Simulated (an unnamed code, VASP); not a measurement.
One calculation of HPd12F, two programs

The input INCAR:

```
  PREC = Accurate
  ENCUT = 520
  EDIFF = 1E-7
  ISMEAR = 0
  SIGMA = 0.1
  LREAL = F
  LASPH = T
  NELM = 80
  ALGO = Normal
  ISIF = 2
  LWAVE = F
  LCHARG = T
  LDIPOL = T
  IDIPOL = 3
  DIPOL = 0.5 0.5 0.482
  GGA = PE
  IVDW = 12
  LELF = T
  LVHAR = T
  LVACPOTAV = T
  NBANDS = 77
```

The input KPOINTS:

```
regular mesh
0
Gamma
  4 4 1
```

The input POSCAR:

```
HPd12F
1.0
    5.5001966168      0.0000000000      0.0000000000
   -2.7500983084      4.7633099959      0.0000000000
    0.0000000000      0.0000000000     22.7178917320
Pd F H
12 1 1
Direct
    0.3333333333      0.1666666667      0.3521453528
    0.3333333333      0.6666666667      0.3521453528
    0.8333333333      0.1666666667      0.3521453528
    0.8333333333      0.6666666667      0.3521453528
    0.6650054443      0.3327862502      0.4526053570
    0.6647979864      0.8327247895      0.4527620315
    0.1647671970      0.3328867116      0.4526778514
    0.1647009570      0.8329595253      0.4527246149
   -0.0036315131      0.4997779527      0.5531402032
   -0.0039429155     -0.0000655401      0.5534086996
    0.4960911468      0.4995696687      0.5529383849
    0.4967180113      0.0017278029      0.5535410673
    0.4536201618      0.8481330721      0.6710688540
    0.4335091853      0.6942406832      0.6483862885
```

Input for the unnamed code:

```yaml
crystal:
  lattice:
    - [5.5001966168, 0.0, 0.0]
    - [-2.7500983084, 4.7633099959, 0.0]
    - [0.0, 0.0, 22.717891732]
  atoms:
    - { symbol: Pd, position: [0.3333333333, 0.1666666667, 0.3521453528] }
    - { symbol: Pd, position: [0.3333333333, 0.6666666667, 0.3521453528] }
    - { symbol: Pd, position: [0.8333333333, 0.1666666667, 0.3521453528] }
    - { symbol: Pd, position: [0.8333333333, 0.6666666667, 0.3521453528] }
    - { symbol: Pd, position: [0.6650054443, 0.3327862502, 0.452605357] }
    - { symbol: Pd, position: [0.6647979864, 0.8327247895, 0.4527620315] }
    - { symbol: Pd, position: [0.164767197, 0.3328867116, 0.4526778514] }
    - { symbol: Pd, position: [0.164700957, 0.8329595253, 0.4527246149] }
    - { symbol: Pd, position: [-0.0036315131, 0.4997779527, 0.5531402032] }
    - { symbol: Pd, position: [-0.0039429155, -6.55401e-05, 0.5534086996] }
    - { symbol: Pd, position: [0.4960911468, 0.4995696687, 0.5529383849] }
    - { symbol: Pd, position: [0.4967180113, 0.0017278029, 0.5535410673] }
    - { symbol: F, position: [0.4536201618, 0.8481330721, 0.671068854] }
    - { symbol: H, position: [0.4335091853, 0.6942406832, 0.6483862885] }
basis:
  ecutwfc: 420
kpoints:
  mp_grid: { grid: [4, 4, 1] }
hamiltonian:
  xc: pbe
  dispersion: d3bj
scf:
  occupations: { method: gaussian, width: 0.1 }
output:
  forces: true
  eigenvalues: true
  write_density: true
  volumetric_format: npy
efield:
  axis: 3
  dipole_correction: true
  ramp_width: 0.04
```

Alike in both runs: task single point; functional PBE; dispersion D3(BJ); k mesh 4 × 4 × 1; occupations gaussian, width 0.1 eV; no spin polarisation.

|  | VASP | unnamed code |
| --- | --- | --- |
| version | VASP 6.6.1 | unnamed code |
| potentials or method | VASP PAW PBE potentials, release 64 (Pd, F, H) | scalar-relativistic, plane waves, PAW |
| plane-wave cutoff (eV) | 520 | 420 |
| valence electrons in the cell | 128 | 224 |

The unnamed code gave:

```
gap on the k mesh at the Fermi level (eV)  : none
rms of the force components (eV/Å)         : 0.007
work function, face that differs most (eV) : 6.34
```

Problem. What did VASP give for the same quantities?

Solution. gap on the k mesh at the Fermi level (eV): none; rms of the force components (eV/Å): 0.058; work function, face that differs most (eV): 6.36.

Atom by atom the forces differ by 0.060 eV/Å (rms over components). A gap of «none» marks a metal or a gap that the smearing closes. VASP's potentials hold 128 valence electrons a cell and the unnamed code's 224, so a difference there can come from the potentials and not from the codes.

Time and hardware:

- unnamed code: 19 s of wall time on 4 threads of an Arm Neoverse V2, started by `dft run input.yaml --threads 4 --pin off --max-ram 10240MiB --backend cpu --events-out ev --progress --plain --runs-dir out`.

Each run was timed once on a host shared with other jobs, which can slow it. A time includes anything else that the run computed. The unnamed code was a development build. These times show the scale of the cost.
